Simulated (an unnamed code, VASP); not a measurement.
**Two plane-wave programs on Si5S**

INCAR

```
SYSTEM = Si5S
ALGO = Fast
EDIFF = 1E-6
EDIFFG = -0.01
ENCUT = 600
GGA = PE
IBRION = 2
ISIF = 3
ISMEAR = 0
KPAR = 4
LASPH = .True.
LCHARG = .False.
LREAL = .False.
LWAVE = .False.
NELM = 100
NSW = 100
PREC = Accurate
SIGMA = 0.1
```

KPOINTS

```
k-points
0
Gamma
  8 8 6
  0 0 0
```

POSCAR

```
Si5S
1.0
    4.7879984354      0.0000000000      0.0000000000
    0.0000000000      4.7990820666      0.0000000000
    0.0000000000      0.0000000000      8.2018930300
Si S
10 2
Direct
    0.2500000000      0.5000000000      0.2754501949
    0.7500000000      0.5000000000      0.7245498051
    0.7500000000      0.5000000000      0.3809069851
    0.2500000000      0.5000000000      0.9528282781
    0.2500000000      0.5000000000      0.6190930149
    0.7500000000      0.5000000000      0.0471717219
    0.7500000000      0.0000000000      0.4602859166
    0.2500000000      0.0000000000      0.8440909009
    0.2500000000      0.0000000000      0.5397140834
    0.7500000000      0.0000000000      0.1559090991
    0.7500000000      0.0000000000      0.7805257373
    0.2500000000      0.0000000000      0.2194742627
```

Input for the unnamed code:

```yaml
crystal:
  lattice:
    - [4.7879984354, 0.0, 0.0]
    - [0.0, 4.7990820666, 0.0]
    - [0.0, 0.0, 8.20189303]
  atoms:
    - { symbol: Si, position: [0.25, 0.5, 0.2754501949] }
    - { symbol: Si, position: [0.75, 0.5, 0.7245498051] }
    - { symbol: Si, position: [0.75, 0.5, 0.3809069851] }
    - { symbol: Si, position: [0.25, 0.5, 0.9528282781] }
    - { symbol: Si, position: [0.25, 0.5, 0.6190930149] }
    - { symbol: Si, position: [0.75, 0.5, 0.0471717219] }
    - { symbol: Si, position: [0.75, 0.0, 0.4602859166] }
    - { symbol: Si, position: [0.25, 0.0, 0.8440909009] }
    - { symbol: Si, position: [0.25, 0.0, 0.5397140834] }
    - { symbol: Si, position: [0.75, 0.0, 0.1559090991] }
    - { symbol: S, position: [0.75, 0.0, 0.7805257373] }
    - { symbol: S, position: [0.25, 0.0, 0.2194742627] }
basis:
  ecutwfc: 420
kpoints:
  mp_grid: { grid: [8, 8, 6] }
hamiltonian:
  xc: pbe
scf:
  occupations: { method: gaussian, width: 0.1 }
output:
  forces: true
  stress: true
  eigenvalues: true
relax:
  adjacent_minimum: "off"
  f_tol: 0.01
  max_steps: 80
  cell: { stress_tol: 0.05 }
```

Change from the starting cell: the structure that the rattled cell fell into.

Alike in both runs: task relaxation of cell and atoms; functional PBE; k mesh 8 × 8 × 6; occupations gaussian, width 0.1 eV; no spin polarisation.

```csv
,VASP,unnamed code
version,VASP 6.6.1,unnamed code
potentials or method,"VASP PAW PBE potentials, release 64 (Si, S)","scalar-relativistic, plane waves, PAW"
plane-wave cutoff (eV),600,420
valence electrons in the cell,52,52
```

|  | VASP | unnamed code | unnamed code less VASP |
| --- | --- | --- | --- |
| gap on the k mesh at the Fermi level, each at its own relaxed structure (eV) | none | none | - |
| relaxed volume (Å³/atom) | 15.79 | 15.79 | +0.005 |
| relaxed length of the cell vector where the two differ most in proportion (Å) | 4.748 | 4.753 | +0.0046 |

A gap of «none» marks a metal or a gap that the smearing closes.

Time and hardware:

- unnamed code: 183 s of wall time on 1 thread of an Intel Xeon 6975P-C (Granite Rapids), started by `dft run input.yaml --threads 1 --pin off --max-ram 2560MiB --backend cpu --events-out ev --progress --plain --runs-dir out`.

Each run was timed once on a shared host, so it is rough. The unnamed code's time covers its whole relaxation, of 8 steps. The unnamed code was a development build.
